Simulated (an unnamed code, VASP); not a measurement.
# One calculation of KCl, two programs

```xyz
4
Lattice="5.3917 0.0000 0.0000 -2.6958 4.6693 0.0000 0.0000 0.0000 6.3209" Properties=species:S:1:pos:R:3 pbc="T T T"
K     2.6958    1.5564    5.9258
K     0.0000    3.1129    2.7653
Cl    2.6958    1.5564    2.7655
Cl    0.0000    3.1129   -0.3950
```

Alike in both runs: task relaxation of cell and atoms; functional PBE; k mesh 6 × 6 × 4; occupations gaussian, width 0.02 eV; no spin polarisation.

|  | VASP | unnamed code |
| --- | --- | --- |
| version | VASP 6.6.1 | unnamed code |
| potentials or method | VASP PAW PBE potentials, release 64 (K_sv, Cl), cutoff 600 eV | scalar-relativistic, plane waves, PAW |
| valence electrons in the cell | 32 | 32 |

VASP gave:

- gap on the k mesh at the Fermi level, each at its own relaxed structure (eV): 4.71
- relaxed volume (Å³/atom): 39.86
- relaxed cell length with the largest relative difference (Å): 5.395

Question: Which values does the unnamed code return?

Answer: gap on the k mesh at the Fermi level, each at its own relaxed structure (eV): 4.71; relaxed volume (Å³/atom): 39.78; relaxed cell length with the largest relative difference (Å): 5.392.

Time and hardware:

|  | VASP | unnamed code |
| --- | --- | --- |
| wall time | not given | 13 s |
| run on | 1 core | 1 thread |
| processor | Intel Xeon Platinum 8488C (Sapphire Rapids) | AMD EPYC 7R43 (Zen 3) |
| launch command | `mpirun -np 1 vasp_std > vasp.out` | `dft run input.yaml --threads 1 --pin off --max-ram 2560MiB --backend cpu --events-out ev --progress --plain --runs-dir out` |

Each run was timed once on a host shared with other jobs, which can slow it. The unnamed code's time covers its whole relaxation, of 2 steps. The unnamed code was a development build.
